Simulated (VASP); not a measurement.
# Mn: single point with revPBE

Mn:

```
Mn
1.0
     2.52819    0.00000    0.00000
    -1.26410    2.18948    0.00000
     0.00000    0.00000    4.08709
Mn
2
Cartesian
  0.0000 1.4597 1.0218
  1.2641 0.7298 3.0653
```

This cell differs from its parent crystal: volume scaled by 1.04.

| Item | Value |
| --- | --- |
| Program | VASP 6.6.1 |
| Task | single point |
| Functional | revPBE |
| Potentials or basis | VASP PAW PBE potentials, release 64 (Mn_pv) |
| Cutoff | 520 eV |
| k mesh | 16 × 16 × 9 |
| Occupations | fermi-dirac, width 0.1 eV |
| Spin | no spin polarisation |

- Pressure: -9.5 GPa
- Band gap on the k mesh: zero (band 13 reaches 10.67 eV, above the bottom of band 14 at 8.86 eV)

Stress tensor (GPa, compression positive):
```
-9.47  0.00  0.00
 0.00 -9.47  0.00
 0.00  0.00 -9.68
```

Levels at points of the mesh, in eV from the Fermi level:
```tsv
k point	band 9	band 10	band 11	band 12	band 13	band 14	band 15	band 16	band 17	band 18
(0.00, 0.00, 0.00)	-0.89	-0.88	-0.88	-0.44	-0.44	0.04	0.04	0.66	1.49	1.49
(0.50, 0.00, 0.00)	-3.42	-1.33	-1.07	-0.87	-0.39	1.67	1.82	1.87	3.33	5.32
```

Run time: 35 s on 1 thread of AMD EPYC 9R45 96-Core Processor (Zen 5), on a shared host, peak memory 0.14 GiB.

Caveat: the PAW data sets were made with another functional, which shifts forces and pressure a little; the run has no spin polarisation. Spin polarisation is off, so any magnetic state and its effect on volume and gap are missing.
